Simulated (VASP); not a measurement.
A run of VASP 6.6.1:

File INCAR:

```
PREC     = Accurate       # precision mode
ENCUT    = 500            # plane-wave cutoff, eV
EDIFF    = 1E-6           # SCF threshold, eV
ISMEAR   = 0              # smearing method
SIGMA    = 0.2            # smearing width, eV
LREAL    = F              # projectors in reciprocal space
LASPH    = T              # aspherical terms in the spheres
NELM     = 120            # most SCF steps
ALGO     = Normal         # electronic algorithm
ISIF     = 2              # what is computed and relaxed
LWAVE    = F              # write WAVECAR
LCHARG   = F              # write CHGCAR
GGA      = PE             # functional
NBANDS   = 52             # bands
GGA_COMPAT= F
```

The input KPOINTS:

```
regular mesh
0
Gamma
  3 3 3
```

POSCAR

```
In3TeMo3
1.0
    5.6588830684      0.0000000000      0.0000000000
   -2.8294415342      4.9007364943      0.0000000000
    0.0000000000      0.0000000000      5.3833705895
In Te Mo
3 1 3
Direct
    0.3333333333      0.6666666667      1.0002839446
    0.6666666667      0.3333333333     -0.0002839446
    0.0000000000      0.0000000000      0.5000000000
    0.0000000000      0.0000000000      0.0000000000
    0.5000000000      0.0000000000      0.5000000000
    0.0000000000      0.5000000000      0.5000000000
    0.5000000000      0.5000000000      0.5000000000
```

Potentials or basis: VASP PAW PBE potentials, release 64 (In_d, Te, Mo_sv).

Run with:

```bash
$ cat potpaw_PBE.64/In_d/POTCAR potpaw_PBE.64/Te/POTCAR potpaw_PBE.64/Mo_sv/POTCAR > POTCAR
$ mpirun -np 1 vasp_std > vasp.out
```

Hardware: 1 thread of Intel Xeon 8259CL (shared host).

Task: How long does it take, and how much memory?

Result: Run time: 99 s on 1 thread of Intel Xeon 8259CL (shared host), peak memory 0.27 GiB. Counts: scf iterations 14, k points 7.
